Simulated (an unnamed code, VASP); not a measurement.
Al2O3 in VASP and in the unnamed code

```
Al O
1.0
     1.50084    0.86651    5.76671
    -1.50084    0.86651    5.76671
     0.00000   -1.73302    5.76671
Al O
2 3
Direct
  0.77375 0.84038 0.80706
  0.27343 0.34005 0.30674
  0.97183 0.97183 0.97183
  0.41788 0.41788 0.41788
  0.19349 0.19349 0.19349
```

Change from the starting cell: all Al atoms moved -0.100 Å, as atom 1 along Cartesian [1 0 0].

Alike in both runs: task single point; functional LDA; k mesh 9 × 9 × 9; occupations gaussian, width 0.05 eV; no spin polarisation.

|  | VASP | unnamed code |
| --- | --- | --- |
| version | VASP 6.6.1 | unnamed code |
| potentials or method | VASP PAW LDA potentials, release 64 (Al, O) | scalar-relativistic, plane waves, PAW |
| plane-wave cutoff (eV) | 520 | 420 |
| valence electrons in the cell | 24 | 24 |

The unnamed code gave:

| Property | Result |
| --- | --- |
| gap on the k mesh at the Fermi level (eV) | 4.20 |
| least direct gap on the mesh (eV) | 4.20 |
| pressure (GPa) | -2.1 |
| traceless stress, the component that is largest in VASP (GPa) | -6.52 |
| rms of the force components (eV/Å) | 1.026 |

Problem. Estimate VASP's values.

Solution. gap on the k mesh at the Fermi level (eV): 4.21; least direct gap on the mesh (eV): 4.21; pressure (GPa): -1.2; traceless stress, the component that is largest in VASP (GPa): -6.89; rms of the force components (eV/Å): 1.066.

LDA's correlation is that of Perdew and Zunger in VASP and of Perdew and Wang (1992) in the unnamed code. Atom by atom the forces differ by 0.040 eV/Å (rms over components).
